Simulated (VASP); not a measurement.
A run of VASP 6.6.1:

Contents of INCAR:

```
PREC     = Accurate       # precision mode
ENCUT    = 520            # plane-wave cutoff, eV
EDIFF    = 1E-8           # SCF threshold, eV
ISMEAR   = -1             # smearing method
SIGMA    = 0.05           # smearing width, eV
LREAL    = F              # projectors in reciprocal space
LASPH    = T              # aspherical terms in the spheres
NELM     = 80             # most SCF steps
ALGO     = Normal         # electronic algorithm
ISIF     = 2              # what is computed and relaxed
LWAVE    = F              # write WAVECAR
LCHARG   = F              # write CHGCAR
GGA      = PE             # functional
LEFG     = T            
NBANDS   = 12             # bands
```

File KPOINTS:

```
Automatic mesh
0
Gamma
  15 15 15
```

POSCAR

```
In
1.0
   -1.9357714232      1.9071639637      1.9071639637
    1.9071639637     -1.9357714232      1.9071639637
    1.9071639637      1.9071639637     -1.9357714232
In
1
Direct
    0.0000000000      0.0000000000      0.0000000000
```

Potentials or basis: VASP PAW PBE potentials, release 64 (In_d).

Launch:

```bash
$ cat potpaw_PBE.64/In_d/POTCAR > POTCAR
$ mpirun -np 1 vasp_std > vasp.out
```

Hardware: 1 thread of Intel(R) Xeon(R) Platinum 8559C (Emerald Rapids), on a shared host.

Problem. How long does it take, and how much memory?

Solution. Wall time 68 s on 1 thread of Intel(R) Xeon(R) Platinum 8559C (Emerald Rapids) (shared host), peak memory 0.24 GiB. Counts: scf iterations 13, k points 344.
